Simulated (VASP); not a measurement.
Wanted: the native input for a VASP 6.6.1 run.

| Item | Value |
| --- | --- |
| Task | electric field gradients |
| Functional | PBE |
| Potentials or basis | VASP PAW PBE potentials, release 64 (Rh_pv) |
| Cutoff | 520 eV |
| k mesh | 16 × 16 × 16 |
| Occupations | fermi-dirac, width 0.05 eV |
| Spin | no spin polarisation |
| Dipole correction | no |
| Further INCAR settings | ALGO = Normal; EDIFF = 1e-08; NBANDS = 14 |

The structure of Rh lies in POSCAR:

```
Rh
1.0
   -1.5092017770      1.5092017770      1.5092017770
    1.5092017770     -1.5092017770      1.5092017770
    1.5092017770      1.5092017770     -1.5092017770
Rh
1
Direct
    0.0000000000      0.0000000000      0.0000000000
```

This cell differs from its parent crystal: volume scaled by 0.95.

One way to write it, as run:

INCAR

```
  ALGO = Normal
  EDIFF = 1E-8
  ENCUT = 520
  GGA = PE
  ISIF = 2
  ISMEAR = -1
  LASPH = T
  LCHARG = F
  LEFG = T
  LREAL = F
  LWAVE = F
  NBANDS = 14
  NELM = 80
  PREC = Accurate
  SIGMA = 0.05
```

KPOINTS

```
k-points
0
Gamma
  16 16 16
```

Potentials or basis: VASP PAW PBE potentials, release 64 (Rh_pv).

Launch:

```sh
$ cat potpaw_PBE.64/Rh_pv/POTCAR > POTCAR
$ mpirun -np 1 vasp_std > vasp.out
```

It gave:

```json
{
 "Pressure": "13.7 GPa"
}
```

Caveat: without QUAD_EFG the Cq values of the log hold for a quadrupole moment of 1 mb, not for the nuclei.

Run time: 44 s on 1 thread of AMD EPYC 7R13, with other jobs on the host, peak memory 0.11 GiB.
